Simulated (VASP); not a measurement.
Here is a VASP 6.6.1 calculation.

INCAR

```
ALGO = Normal
EDIFF = 1E-7
EDIFFG = -0.01
ENCUT = 500
GGA = CA
GGA_COMPAT = F
IBRION = 2
ISIF = 3
ISMEAR = -1
LASPH = T
LCHARG = F
LREAL = F
LWAVE = F
NELM = 120
NELMIN = 4
NSW = 80
PREC = Accurate
SIGMA = 0.1
```

The input KPOINTS:

```
k-points
0
Gamma
  14 14 14
```

Contents of POSCAR:

```
Mo
1.0
   -1.5736500000      1.5736500000      1.5736500000
    1.5736500000     -1.5736500000      1.5736500000
    1.5736500000      1.5736500000     -1.5736500000
Mo
1
Direct
    0.0000000000      0.0000000000      0.0000000000
```

Potentials or basis: VASP PAW LDA potentials, release 64 (Mo_sv).

The run is started by

```sh
$ cat potpaw_LDA.64/Mo_sv/POTCAR > POTCAR
$ mpirun -np 1 vasp_std > vasp.out
```

**Question.** Estimate the relaxed cell.

**Answer.** a = 2.700 Å, b = 2.700 Å, c = 2.700 Å, α = 109.47°, β = 109.47°, γ = 109.47°.

**Question.** Estimate the relaxed volume.

**Answer.** 15.15 Å³/atom.

**Question.** What does it give for the space group after relaxing (to 0.1 Å)?

**Answer.** Im-3m (No. 229).

**Question.** What does it give for the band gap on the k mesh?

**Answer.** Zero (bands 7 and 8 overlap by 5.63 eV).

Step by step:
```csv
step,energy change (eV),largest force (eV/Å),pressure (GPa),volume (Å³)
1,0.0000,0.0000,-7.77,15.59
2,0.0889,0.0000,28.38,13.94
3,-0.0108,0.0000,-0.28,15.17
4,-0.0109,0.0000,-0.03,15.15
```

LDA usually gives volumes a few per cent too small. Zero-point motion and thermal expansion aren't in these numbers.

Cost: the LDA cell relaxation behind this needed 39 s on one MPI rank of Intel Xeon (Emerald Rapids). The host was shared, so the time is rough.
